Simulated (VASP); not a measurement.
# HBr (Cmc2_1) in VASP: notebook, part 2 of 2

VASP 6.6.1. The steps go on from the part before.

**4. Single point, LDA**

Contents of INCAR:

```
PREC = Accurate
ENCUT = 500
EDIFF = 1E-6
ISMEAR = 0
SIGMA = 0.02
LREAL = F
LASPH = T
NELM = 120
ALGO = Normal
ISIF = 2
LWAVE = F
LCHARG = F
GGA = CA
NBANDS = 16
GGA_COMPAT = F
```

Contents of KPOINTS:

```
regular mesh
0
Gamma
  6 6 6
```

Contents of POSCAR:

```
HBr
1.0
    2.9833872501     -2.4919283607      0.0000000000
    2.9833872501      2.4919283607      0.0000000000
    0.0000000000      0.0000000000      5.0364775974
H Br
2 2
Direct
    0.9668119469      0.0331880531      0.8034208753
    0.0331880531      0.9668119469      0.3034208753
    0.7510878920      0.2489121080      0.0175791247
    0.2489121080      0.7510878920      0.5175791247
```

Potentials or basis: VASP PAW LDA potentials, release 64 (H, Br).

The run is started by

```
$ cat potpaw_LDA.64/H/POTCAR potpaw_LDA.64/Br/POTCAR > POTCAR
$ mpirun -np 1 vasp_std > vasp.out
```

OUTCAR:

```text
PREC = Accurate
   ENCUT = 500
   EDIFF = 1E-6
   ISMEAR = 0
   LREAL = F
   LASPH = T
   NELM = 120
   ISIF = 2
   GGA = CA

 ion  position               nearest neighbor table
   1  0.967  0.033  0.803-   3 1.52
   2  0.033  0.967  0.303-   4 1.52
   3  0.751  0.249  0.018-   1 1.52
   4  0.249  0.751  0.518-   2 1.52

  LATTYP: Found a base centered orthorhombic cell.
 ALAT       =     4.9838567214
 B/A-ratio  =     1.1972203122
 C/A-ratio  =     1.0105582642

  Lattice vectors:

 A1 = (  -2.9833872501,  -2.4919283607,   0.0000000000)
 A2 = (   2.9833872501,  -2.4919283607,   0.0000000000)
 A3 = (   0.0000000000,   0.0000000000,   5.0364775974)

Analysis of symmetry for initial positions (statically):
=====================================================================
 Subroutine PRICEL returns:
 Original cell was already a primitive cell.

 Routine SETGRP: Setting up the symmetry group for a
 base centered orthorhombic supercell.

 Subroutine GETGRP returns: Found  4 space group operations
 (whereof  2 operations were pure point group operations)
 out of a pool of  8 trial point group operations.

The static configuration has the point symmetry C_1h.
 The point group associated with its full space group is C_2v.

Analysis of symmetry for dynamics (positions and initial velocities):
=====================================================================
 Subroutine PRICEL returns:
 Original cell was already a primitive cell.

 Routine SETGRP: Setting up the symmetry group for a
 base centered orthorhombic supercell.

[... 123 lines left out ...]
   EFERMI =   0.00;   METHOD = LEGACY
   ISMEAR =     0;   SIGMA  =   0.02  broadening in eV -4-tet -1-fermi 0-gaus
   EFERMI_NEDOS =   21; number of points for ismear=-14 and -15
   IALGO  =     38    algorithm
   IMIX   =      4    mixing-type and parameters
     AMIX     =   0.40;   BMIX     =  1.00
     AMIX_MAG =   1.60;   BMIX_MAG =  1.00
  volume/ion in A,a.u.               =      18.72       126.34
  Fermi-wavevector in a.u.,A,eV,Ry     =   0.978695  1.849466 13.032263  0.957844
  Thomas-Fermi vector in A             =   2.109491
   LORBIT       =      0    0 simple, 1 ext, 2 COOP (PROOUT), +10 PAW based schemes
   GGA     = CA    functional components
   LHFCALC =     F    Hartree Fock is set to
   AEXX    =    0.0000 exact exchange contribution
   IVDW    =     0    specifies the selected vdW correction
   LEPSILON=     F    determine dielectric tensor
   LRPA    =     F    only Hartree local field effects (RPA)
 non-spin polarized calculation
 Gauss-broadening in eV      SIGMA  =   0.02
  energy-cutoff  :      500.00
  volume of cell :       74.89
 maximum number of plane-waves:      1924
   NGX = 15   NGY = 15   NGZ = 19

 number of electron      16.0000003 magnetization

 Free energy of the ion-electron system (eV)
  ---------------------------------------------------
  ext. energy  EPLUGINS =         0.00000000
  ---------------------------------------------------
  free energy    TOTEN  =       -12.18495414 eV

  energy without entropy =      -12.18495414  energy(sigma->0) =      -12.18495414

 E-fermi :  -0.4168     XC(G=0):  -8.5387

 val. band max:       -0.5057158989   @ k =   0.0000   0.0000   0.0000
 cond. band min:       3.8013235796   @ k =   0.5000   0.5000   0.0000
 fundamental gap:      4.3070394785
 Fermi energy:        -0.4168464947

 k-point     1 :       0.0000    0.0000    0.0000
  band No.  band energies     occupation
      1     -15.3502      2.00000
      2     -14.0257      2.00000
      3      -6.0113      2.00000
      4      -4.6679      2.00000
      5      -1.1951      2.00000
      6      -1.0210      2.00000
[... 433 lines left out ...]
      3      -5.5539      2.00000
      4      -5.1711      2.00000
      5      -3.1074      2.00000
      6      -2.1184      2.00000
[... 8 lines left out ...]
     15      11.6811      0.00000
     16      13.7212      0.00000

 [... further k-points ...]

------------------------ aborting loop because EDIFF is reached ----------------------------------------

  FORCE on cell =-STRESS in cart. coord.  units (eV):
  Direction    XX          YY          ZZ          XY          YZ          ZX
  --------------------------------------------------------------------------------------
  -------------------------------------------------------------------------------------
  Total       -0.0329448      0.0176166      0.0255626      0.0000000      0.0000000      0.0000000
  in kB       -0.7048468      0.3769034      0.5469072      0.0000000      0.0000000      0.0000000
  external PRESSURE =       0.0729879 kB  Pullay stress =       0.0000000 kB

 VOLUME and BASIS-vectors are now :
 -----------------------------------------------------------------------------
  energy-cutoff  :      500.00
  volume of cell :       74.89
      direct lattice vectors                 reciprocal lattice vectors
     2.983387250 -2.491928361  0.000000000     0.167594736 -0.200647823  0.000000000
     2.983387250  2.491928361  0.000000000     0.167594736  0.200647823  0.000000000
     0.000000000  0.000000000  5.036477597     0.000000000  0.000000000  0.198551464

 POSITION                                       TOTAL-FORCE (eV/Angst)
 -----------------------------------------------------------------------------------
      2.98339     -2.32652      4.04641         0.000000     -0.015210     -0.015712
      2.98339      2.32652      1.52817         0.000000      0.015210     -0.015712
      2.98339     -1.25139      0.08854         0.000000      0.020830      0.015712
      2.98339      1.25139      2.60678         0.000000     -0.020830      0.015712
 -----------------------------------------------------------------------------------
    total drift:                               -0.000000     -0.000000     -0.000329

  FREE ENERGIE OF THE ION-ELECTRON SYSTEM (eV)
  ---------------------------------------------------
  free  energy   TOTEN  =       -12.1849541430 eV

  energy  without entropy=      -12.1849541430  energy(sigma->0) =      -12.18495414
```

It took 34 s on 1 thread of Intel Xeon (Emerald Rapids), shared host; peak memory 0.18 GiB.

What came out:

```
Free energy            : -12.1850 eV
Pressure               : 0.0 GPa
Largest force          : 0.026 eV/Å
Band gap on the k mesh : 4.31 eV (least direct gap 4.41 eV)
```

Forces on the atoms (eV/Å):
```
H    0.000 -0.015 -0.016
H    0.000  0.015 -0.016
Br   0.000  0.021  0.016
Br   0.000 -0.021  0.016
```

**5. Overview**

| task | cell | k mesh | smearing | gap on the mesh (eV) | pressure (GPa) | largest force (eV/Å) |
| --- | --- | --- | --- | --- | --- | --- |
| single point | a = 3.887, b = 3.887, c = 5.036 Å, angles 90.0, 90.0, 79.7°, 4 atoms, atomic positions A | 6 × 6 × 4 | gaussian 0.05 eV | 4.31 | 0.0 | 0.03 |
| relaxation of cell and atoms | relaxed from a = 3.854, b = 3.854, c = 5.060 Å, angles 90.0, 90.0, 80.8°, 4 atoms, atomic positions B | 6 × 6 × 6 | gaussian 0.02 eV | 4.27 | 0.0 | - |
| single point | a = 3.887, b = 3.887, c = 5.036 Å, angles 90.0, 90.0, 79.7°, 4 atoms, atomic positions A | 6 × 6 × 6 | gaussian 0.02 eV | 4.31 | 0.0 | 0.03 |

Alike in all rows: level LDA; potentials or basis VASP PAW LDA potentials, release 64 (H, Br); no spin polarisation; cutoff (eV) 500.

Absolute energies hang on the potentials; compare differences alone.
